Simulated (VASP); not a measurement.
# SrAl2O5 (F-43m) in VASP: notebook

Runs on SrAl2O5. Level: PBE. Tasks: single point.

Everything below comes from runs of VASP 6.6.1. Logs are shortened: lines on timing, memory, paths and dates and some standing lists are left out, and cuts for length are marked.

## 1. The cell of the first run

The structure is cubic, space group F-43m (No. 216). Conventional cell: a = 7.928 Å, b = 7.928 Å, c = 7.928 Å, α = 90.00°, β = 90.00°, γ = 90.00°. Within 4.3 Å of Sr (site symmetry -43m) lie 16 O at 3.29 to 3.43 Å and 10 Al at 3.43 to 3.96 Å. Within 2.3 Å of Al (site symmetry -43m) lie 4 O at 1.71 Å. Al (site symmetry -43m) has 4 O at 1.73 Å within 2.3 Å. O (site symmetry 3m) has 2 Al at 1.71 to 1.73 Å within 2.3 Å. O (site symmetry -43m) has 12 O at 3.29 Å and 4 Sr at 3.43 Å and 10 Al at 3.43 to 3.96 Å within 4.3 Å.

The cell was generated, and may not be a known phase.

## 2. Single point, PBE

File INCAR:

```
ALGO = Normal
EDIFF = 1E-6
ENCUT = 600
GGA = PE
GGA_COMPAT = F
ISIF = 2
ISMEAR = 0
LASPH = T
LCHARG = F
LREAL = F
LWAVE = F
NBANDS = 33
NELM = 120
PREC = Accurate
SIGMA = 0.2
```

File KPOINTS:

```
k-points
0
Gamma
  4 4 4
```

File POSCAR:

```
SrAl2O5
1.0
    0.0000000000      3.9639981402      3.9639981402
    3.9639981402      0.0000000000      3.9639981402
    3.9639981402      3.9639981402      0.0000000000
Sr Al O
1 2 5
Direct
    0.7500000000      0.7500000000      0.7500000000
    0.5000000000      0.5000000000      0.5000000000
    0.2500000000      0.2500000000      0.2500000000
    0.3756512927      0.3756512927      0.3756512927
    0.3756512927      0.3756512927      0.8730461219
    0.3756512927      0.8730461219      0.3756512927
    0.8730461219      0.3756512927      0.3756512927
    0.0000000000      0.0000000000      0.0000000000
```

Potentials or basis: VASP PAW PBE potentials, release 64 (Sr_sv, Al, O).

Run with:

```
$ cat potpaw_PBE.64/Sr_sv/POTCAR potpaw_PBE.64/Al/POTCAR potpaw_PBE.64/O/POTCAR > POTCAR
$ mpirun -np 1 vasp_std > vasp.out
```

OUTCAR:

```text
EDIFF = 1E-6
   ENCUT = 600
   GGA = PE
   ISIF = 2
   ISMEAR = 0
   LASPH = T
   LREAL = F
   NELM = 120
   PREC = Accurate

 ion  position               nearest neighbor table
   1  0.750  0.750  0.750-   6 3.29   7 3.29   4 3.29   5 3.29   5 3.29   5 3.29   4 3.29   6 3.29
                             7 3.29   4 3.29   6 3.29   7 3.29   2 3.43   2 3.43   2 3.43   2 3.43
   2  0.500  0.500  0.500-   4 1.71   5 1.71   6 1.71   7 1.71   1 3.43   1 3.43   1 3.43   1 3.43

   3  0.250  0.250  0.250-   5 1.73   6 1.73   7 1.73   4 1.73   1 3.96   1 3.96   1 3.96   1 3.96
                             1 3.96   1 3.96
   4  0.376  0.376  0.376-   2 1.71   3 1.73   1 3.29   1 3.29   1 3.29
   5  0.376  0.376  0.873-   2 1.71   3 1.73   1 3.29   1 3.29   1 3.29
   6  0.376  0.873  0.376-   2 1.71   3 1.73   1 3.29   1 3.29   1 3.29
   7  0.873  0.376  0.376-   2 1.71   3 1.73   1 3.29   1 3.29   1 3.29
   8  0.000  0.000  0.000-   1 3.43   1 3.43   1 3.43   1 3.43

  LATTYP: Found a face centered cubic cell.
 ALAT       =     7.9279962804

  Lattice vectors:

 A1 = (   0.0000000000,   3.9639981402,   3.9639981402)
 A2 = (   3.9639981402,   0.0000000000,   3.9639981402)
 A3 = (   3.9639981402,   3.9639981402,   0.0000000000)

Analysis of symmetry for initial positions (statically):
=====================================================================
 Subroutine PRICEL returns:
 Original cell was already a primitive cell.

 Routine SETGRP: Setting up the symmetry group for a
 face centered cubic supercell.

 Subroutine GETGRP returns: Found 24 space group operations
 (whereof 24 operations were pure point group operations)
 out of a pool of 48 trial point group operations.

The static configuration has the point symmetry T_d .

Analysis of symmetry for dynamics (positions and initial velocities):
=====================================================================
 Subroutine PRICEL returns:
 Original cell was already a primitive cell.

 Routine SETGRP: Setting up the symmetry group for a
 face centered cubic supercell.

 Subroutine GETGRP returns: Found 24 space group operations
 (whereof 24 operations were pure point group operations)
 out of a pool of 48 trial point group operations.

The dynamic configuration has the point symmetry T_d .

 Subroutine INISYM returns: Found 24 space group operations
 (whereof 24 operations are pure point group operations),
 and found     1 'primitive' translations

[... 96 lines left out ...]
   ISYM   =      2    0-nonsym 1-usesym 2-fastsym
   POTIM  = 0.5000    time-step for ionic-motion
   TEBEG  =    0.0;   TEEND  =   0.0 temperature during run
   PSTRESS=    0.0 pullay stress
   NELECT =      46.0000    total number of electrons
   NUPDOWN=      -1.0000    fix difference up-down
   EMIN   =  10.00;   EMAX   =-10.00  energy-range for DOS
   EFERMI =   0.00;   METHOD = LEGACY
   ISMEAR =     0;   SIGMA  =   0.20  broadening in eV -4-tet -1-fermi 0-gaus
   EFERMI_NEDOS =   21; number of points for ismear=-14 and -15
   IALGO  =     38    algorithm
   IMIX   =      4    mixing-type and parameters
     AMIX     =   0.40;   BMIX     =  1.00
     AMIX_MAG =   1.60;   BMIX_MAG =  1.00
  volume/ion in A,a.u.               =      15.57       105.08
  Fermi-wavevector in a.u.,A,eV,Ry     =   1.174494  2.219471 18.768357  1.379435
  Thomas-Fermi vector in A             =   2.310890
   LORBIT       =      0    0 simple, 1 ext, 2 COOP (PROOUT), +10 PAW based schemes
   GGA     = PE    functional components
   LHFCALC =     F    Hartree Fock is set to
   AEXX    =    0.0000 exact exchange contribution
   IVDW    =     0    specifies the selected vdW correction
   LEPSILON=     F    determine dielectric tensor
   LRPA    =     F    only Hartree local field effects (RPA)
 non-spin polarized calculation
 Gauss-broadening in eV      SIGMA  =   0.20
  energy-cutoff  :      600.00
  volume of cell :      124.57
 maximum number of plane-waves:      4184
 NGX is ok and might be reduce to    48

 number of electron      46.0000008 magnetization

 Free energy of the ion-electron system (eV)
  ---------------------------------------------------
  ext. energy  EPLUGINS =         0.00000000
  ---------------------------------------------------
  free energy    TOTEN  =       -50.37169624 eV

  energy without entropy =      -50.06818999  energy(sigma->0) =      -50.21994311

 E-fermi :   0.7503     XC(G=0):  -8.9772

 val. band max:        0.7338521557   @ k =  -0.2500   0.5000   0.2500
 cond. band min:       0.7890078298   @ k =   0.0000   0.0000   0.0000
 fundamental gap:      0.0551556742
 Fermi energy:         0.7503119732

 k-point     1 :       0.0000    0.0000    0.0000
  band No.  band energies     occupation
      1     -33.8041      2.00000
      2     -16.6569      2.00000
      3     -15.7021      2.00000
      4     -15.7021      2.00000
      5     -15.7021      2.00000
      6     -15.4543      2.00000
[... 277 lines left out ...]
     32       9.7462      0.00000
     33      10.2224      0.00000

------------------------ aborting loop because EDIFF is reached ----------------------------------------

  FORCE on cell =-STRESS in cart. coord.  units (eV):
  Direction    XX          YY          ZZ          XY          YZ          ZX
  --------------------------------------------------------------------------------------
  -------------------------------------------------------------------------------------
  Total        0.4569180      0.4569180      0.4569180      0.0000000      0.0000000      0.0000000
  in kB        5.8764977      5.8764977      5.8764977      0.0000000      0.0000000      0.0000000
  external PRESSURE =       5.8764977 kB  Pullay stress =       0.0000000 kB

 VOLUME and BASIS-vectors are now :
 -----------------------------------------------------------------------------
  energy-cutoff  :      600.00
  volume of cell :      124.57
      direct lattice vectors                 reciprocal lattice vectors
     0.000000000  3.963998140  3.963998140    -0.126135276  0.126135276  0.126135276
     3.963998140  0.000000000  3.963998140     0.126135276 -0.126135276  0.126135276
     3.963998140  3.963998140  0.000000000     0.126135276  0.126135276 -0.126135276

 POSITION                                       TOTAL-FORCE (eV/Angst)
 -----------------------------------------------------------------------------------
      5.94600      5.94600      5.94600        -0.000000     -0.000000     -0.000000
      3.96400      3.96400      3.96400        -0.000000     -0.000000     -0.000000
      1.98200      1.98200      1.98200        -0.000000     -0.000000     -0.000000
      2.97816      2.97816      2.97816        -0.011872     -0.011872     -0.011872
      4.94983      4.94983      2.97816         0.011872      0.011872     -0.011872
      4.94983      2.97816      4.94983         0.011872     -0.011872      0.011872
      2.97816      4.94983      4.94983        -0.011872      0.011872      0.011872
      0.00000      0.00000      0.00000        -0.000000     -0.000000     -0.000000
 -----------------------------------------------------------------------------------
    total drift:                                0.000000      0.000000      0.000000

  FREE ENERGIE OF THE ION-ELECTRON SYSTEM (eV)
  ---------------------------------------------------
  free  energy   TOTEN  =       -50.3716962351 eV

  energy  without entropy=      -50.0681899877  energy(sigma->0) =      -50.21994311
```

OSZICAR:

```text
N       E                     dE             d eps       ncg     rms          rms(c)
DAV:   1     0.280668970281E+03    0.28067E+03   -0.24712E+04   528   0.142E+03
DAV:   2    -0.394712245529E+02   -0.32014E+03   -0.31116E+03   715   0.303E+02
DAV:   3    -0.593700983188E+02   -0.19899E+02   -0.19642E+02   767   0.749E+01
[... 15 lines left out ...]
DAV:  19    -0.503717338578E+02   -0.46956E-04   -0.74154E-04   585   0.117E-01    0.975E-02
DAV:  20    -0.503716970571E+02    0.36801E-04   -0.43319E-05   613   0.239E-02    0.246E-02
DAV:  21    -0.503717089382E+02   -0.11881E-04   -0.10353E-05   590   0.932E-03    0.531E-02
DAV:  22    -0.503716964707E+02    0.12467E-04   -0.10429E-05   420   0.810E-03    0.150E-02
DAV:  23    -0.503716962351E+02    0.23560E-06   -0.41034E-06   436   0.592E-03
   1 F= -.50371696E+02 E0= -.50219943E+02  d E =-.303506E+00
```

Wall time 75 s (1 thread of Intel Xeon 8481C, shared host); peak memory 0.34 GiB.

What came out:

* Free energy: -50.3717 eV
* Pressure: 0.6 GPa
* Largest force: 0.021 eV/Å
* Band gap on the k mesh: zero (bands 23 and 24 overlap by 0.13 eV)

Forces in eV/Å, atoms in the order of the input:
```
Sr   0.000  0.000  0.000
Al   0.000  0.000  0.000
Al   0.000  0.000  0.000
O   -0.012 -0.012 -0.012
O    0.012  0.012 -0.012
O    0.012 -0.012  0.012
O   -0.012  0.012  0.012
O    0.000  0.000  0.000
```

## 3. Single point, PBE

This run uses another cell than the first one, of 17.08 Å³/atom.

File INCAR:

```
  PREC = Accurate
  ENCUT = 600
  EDIFF = 1E-6
  ISMEAR = 0
  SIGMA = 0.2
  LREAL = F
  LASPH = T
  NELM = 120
  ALGO = Normal
  ISIF = 2
  LWAVE = F
  LCHARG = T
  GGA = PE
  LELF = T
  LVHAR = T
  NBANDS = 33
  GGA_COMPAT = F
```

File KPOINTS:

```
regular mesh
0
Gamma
  4 4 4
```

File POSCAR:

```
SrAl2O5
1.0
    0.0000000000      4.0882580032      4.0882580032
    4.0882580032      0.0000000000      4.0882580032
    4.0882580032      4.0882580032      0.0000000000
Sr Al O
1 2 5
Direct
    0.7500000000      0.7500000000      0.7500000000
    0.0000000000      0.0000000000      0.0000000000
    0.2500000000      0.2500000000      0.2500000000
    0.3727808444      0.3727808444      0.3727808444
    0.3727808444      0.3727808444      0.8816574668
    0.3727808444      0.8816574668      0.3727808444
    0.8816574668      0.3727808444      0.3727808444
    0.5000000000      0.5000000000      0.5000000000
```

Potentials or basis: VASP PAW PBE potentials, release 64 (Sr_sv, Al, O).

Run with:

```
$ cat potpaw_PBE.64/Sr_sv/POTCAR potpaw_PBE.64/Al/POTCAR potpaw_PBE.64/O/POTCAR > POTCAR
$ mpirun -np 1 vasp_std > vasp.out
```

It took 61 s on 1 thread of Intel Xeon 8481C, shared host; peak memory 0.33 GiB.

It converged, with:

```
Free energy            : -37.3282 eV
Pressure               : 0.5 GPa
Largest force          : 0.042 eV/Å
Band gap on the k mesh : zero (filled and empty bands touch)
```

Forces on the atoms (eV/Å):
```
Sr   0.000  0.000  0.000
Al   0.000  0.000  0.000
Al   0.000  0.000  0.000
O    0.024  0.024  0.024
O   -0.024 -0.024  0.024
O   -0.024  0.024 -0.024
O    0.024 -0.024 -0.024
O    0.000  0.000  0.000
```

Levels at points of the mesh, in eV from the Fermi level:
```csv
k point,band 20,band 21,band 22,band 23,band 24,band 25,band 26,band 27
"(0.00, 0.00, 0.00)",-1.72,-1.72,-1.72,0.04,0.04,0.04,0.75,0.75
"(0.50, 0.00, 0.00)",-2.27,-2.27,-1.71,-0.41,0.45,0.45,0.63,1.10
"(0.50, 0.50, 0.00)",-2.04,-2.04,-1.88,-0.58,0.46,0.46,0.47,1.22
```

The gap in the log of VASP goes by the Fermi energy; the results here count the filled bands.